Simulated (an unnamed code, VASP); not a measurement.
**Two plane-wave programs on Sc**

```
Sc
1.0
     3.22691    0.00000    0.00000
    -1.61345    2.79458    0.00000
     0.00000    0.00000    5.00943
Sc
2
Direct
  0.33333 0.66667 0.25000
  0.66667 0.33333 0.75000
```

Alike in both runs: task single point; functional LDA; k mesh 6 × 6 × 3; occupations fermi-dirac, width 0.1 eV; no spin polarisation.

|  | VASP | unnamed code |
| --- | --- | --- |
| version | VASP 6.6.1 | unnamed code |
| potentials or method | VASP PAW LDA potentials, release 64 (Sc_sv), cutoff 500 eV | plane waves (420 eV) with PAW, scalar-relativistic |
| valence electrons in the cell | 22 | 22 |

The unnamed code gave:

| Property | Result |
| --- | --- |
| pressure (GPa) | -0.2 |
| traceless stress, the component that is largest in VASP (GPa) | 0.15 |

**Question.** Which values does VASP return?

**Answer.** Pressure (GPa): -0.1; traceless stress, the component that is largest in VASP (GPa): 0.15.

LDA's correlation is that of Perdew and Zunger in VASP and of Perdew and Wang (1992) in the unnamed code.

The k mesh is coarse, so the values compare programs but aren't converged.

Cost of the runs:

|  | VASP | unnamed code |
| --- | --- | --- |
| wall time | not given | 0.36 s |
| run on | 1 core | 2 threads |
| processor | AMD EPYC 7R43 (Zen 3) | Arm Neoverse V2 |
| launch command | `mpirun -np 1 vasp_std > vasp.out` | `dft run input.yaml --threads 2 --pin off --max-ram 5120MiB --backend cpu --events-out ev --progress --plain --runs-dir out` |

Each run was timed once on a host shared with other jobs, which can slow it. A run may also have computed things that aren't shown. The unnamed code was a development build. These times show the scale of the cost.
